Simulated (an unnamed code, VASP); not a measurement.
## TlBr: VASP beside the unnamed code

The input POSCAR:

```
TlBr
1.0
    3.9451847160      0.0000000000      0.0000000000
    0.0000000000      3.9451847160      0.0000000000
    0.0000000000      0.0000000000      3.9451847160
Tl Br
1 1
Direct
    0.0000000000      0.0000000000      0.0000000000
    0.5000000000      0.5000000000      0.5000000000
```

File INCAR.step1:

```
SYSTEM = TlBr
ALGO     = Normal         ! electronic algorithm
EDIFF    = 1E-5           ! SCF threshold, eV
ENCUT    = 440            ! plane-wave cutoff, eV
GGA      = PE             ! functional
GGA_COMPAT= .False.      
ISIF     = 2              ! what is computed and relaxed
ISMEAR   = 0              ! smearing method
LASPH    = .True.         ! aspherical terms in the spheres
LREAL    = .False.        ! projectors in reciprocal space
LWAVE    = .True.         ! write WAVECAR
NBANDS   = 17             ! bands
NELM     = 120            ! most SCF steps
PREC     = Accurate       ! precision mode
SIGMA    = 0.01           ! smearing width, eV
```

The input INCAR.step2:

```
SYSTEM = TlBr
AEXX     = 0.1            ! exact-exchange fraction
ALGO     = Normal         ! electronic algorithm
EDIFF    = 1E-6           ! SCF threshold, eV
ENCUT    = 440            ! plane-wave cutoff, eV
GGA_COMPAT= .False.      
ISIF     = 2              ! what is computed and relaxed
ISMEAR   = 0              ! smearing method
ISTART   = 1            
LASPH    = .True.         ! aspherical terms in the spheres
LCHARG   = .True.         ! write CHGCAR
LELF     = .True.         ! ELF
LHFCALC  = .True.         ! exact exchange
LMIXTAU  = .True.       
LREAL    = .False.        ! projectors in reciprocal space
LVHAR    = .True.       
LWAVE    = .False.        ! write WAVECAR
METAGGA  = R2SCAN         ! meta-GGA
NBANDS   = 17             ! bands
NELM     = 120            ! most SCF steps
PREC     = Accurate       ! precision mode
PRECFOCK = Normal       
SIGMA    = 0.01           ! smearing width, eV
```

File KPOINTS:

```
k-points
0
Gamma
  4 4 4
  0 0 0
```

Input for the unnamed code:

```yaml
crystal:
  lattice:
    - [3.945184716, 0.0, 0.0]
    - [0.0, 3.945184716, 0.0]
    - [0.0, 0.0, 3.945184716]
  atoms:
    - { symbol: Tl, position: [0.0, 0.0, 0.0] }
    - { symbol: Br, position: [0.5, 0.5, 0.5] }
kpoints:
  mp_grid: { grid: [4, 4, 4] }
  band_path:
    path:
      - [0.0, 0.0, 0.0]
      - [0.0, 0.5, 0.0]
      - [0.5, 0.5, 0.0]
      - [0.5, 0.5, 0.5]
      - [0.0, 0.0, 0.5]
    npoints: 1
hamiltonian:
  xc: r2scanh
scf:
  occupations: { method: fixed }
  n_extra_bands: 4
output:
  forces: true
  stress: true
  eigenvalues: true
```

Alike in both runs: task single point; functional r2SCANh; k mesh 4 × 4 × 4; no spin polarisation.

|  | VASP | unnamed code |
| --- | --- | --- |
| version | VASP 6.6.1 | unnamed code |
| potentials or method | VASP PAW PBE potentials, release 64 (Tl_d, Br) | plane waves, PAW |
| plane-wave cutoff (eV) | 440 | 500 |
| occupations | gaussian, width 0.01 eV | fixed |
| valence electrons in the cell | 20 | 20 |

The unnamed code gave:

| Quantity | Value |
| --- | --- |
| gap on the k mesh at the Fermi level (eV) | 2.69 |
| pressure (GPa) | 1.2 |

Q: What did VASP give for the same quantities?

A: gap on the k mesh at the Fermi level (eV): 2.71; pressure (GPa): 1.1.

VASP's potentials were made for PBE, not for r2SCANh. The unnamed code's warnings: stress exchange threshold loose, stress scf threshold loose.

Spin-orbit coupling is off throughout.

How long it took:

|  | VASP | unnamed code |
| --- | --- | --- |
| wall time | not given | 15 s |
| run on | 1 core | 2 threads |
| processor | Intel Xeon Platinum 8259CL (Skylake/Cascade Lake) | AMD EPYC 7R13 (Zen 3) |
| GPUs | none | 1 NVIDIA H100 GPU |
| launch command | `mpirun -np 1 vasp_std > vasp.out` | not recorded |

Each run was timed once on a shared host, so it is rough. A run may also have computed things that aren't shown. The unnamed code was a development build.
